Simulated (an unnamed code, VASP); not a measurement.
## Mg3H4O5: VASP beside the unnamed code

```
Mg H O
1.0
     3.08346    0.00000    0.00000
    -1.54173    2.67035    0.00000
     0.00000    0.00000   12.16281
Mg H O
3 4 5
Direct
  0.00000 0.00000 0.50000
  0.66667 0.33333 0.90040
  0.33333 0.66667 0.09960
  0.33333 0.66667 0.33515
  0.66667 0.33333 0.66485
  0.33333 0.66667 0.73552
  0.66667 0.33333 0.26448
  0.33333 0.66667 0.41386
  0.66667 0.33333 0.58614
  0.33333 0.66667 0.81438
  0.66667 0.33333 0.18562
  0.00000 0.00000 0.00000
```

Alike in both runs: functional r2SCAN; k mesh 6 × 6 × 2; occupations gaussian, width 0.1 eV; no spin polarisation.

The unnamed code relaxed the structure, and its values are those at the end. VASP's run is a single point on that final structure, the one shown.

|  | VASP | unnamed code |
| --- | --- | --- |
| version | VASP 6.6.1 | unnamed code |
| potentials or method | VASP PAW PBE potentials, release 64 (Mg, H, O) | scalar-relativistic, plane waves, PAW |
| plane-wave cutoff (eV) | 520 | 500 |
| valence electrons in the cell | 40 | 64 |

|  | VASP | unnamed code | unnamed code less VASP |
| --- | --- | --- | --- |
| gap on the k mesh at the Fermi level (eV) | 4.53 | 4.59 | +0.058 |
| least direct gap on the mesh (eV) | 4.53 | 4.59 | +0.058 |
| pressure (GPa) | -0.5 | 0.1 | +0.56 |
| rms of the force components (eV/Å) | 0.088 | 0.006 | -0.0816 |

VASP's potentials were made for PBE, not for r2SCAN. VASP's potentials hold 40 valence electrons a cell and the unnamed code's 64, so a difference there can come from the potentials and not from the codes.

Cost of the runs:

|  | VASP | unnamed code |
| --- | --- | --- |
| wall time | not given | 43 s |
| run on | 1 core | 1 thread |
| processor | Intel Xeon Platinum 8488C (Sapphire Rapids) | Arm Neoverse V2 |
| launch command | `mpirun -np 1 vasp_std > vasp.out` | `dft run input.yaml --threads 1 --pin off --max-ram 2560MiB --backend cpu --events-out ev --progress --plain --runs-dir out` |

Each time is that of a single run on a host shared with other jobs, which can slow it. The unnamed code's time covers its whole relaxation, of 5 steps. The unnamed code was a development build.
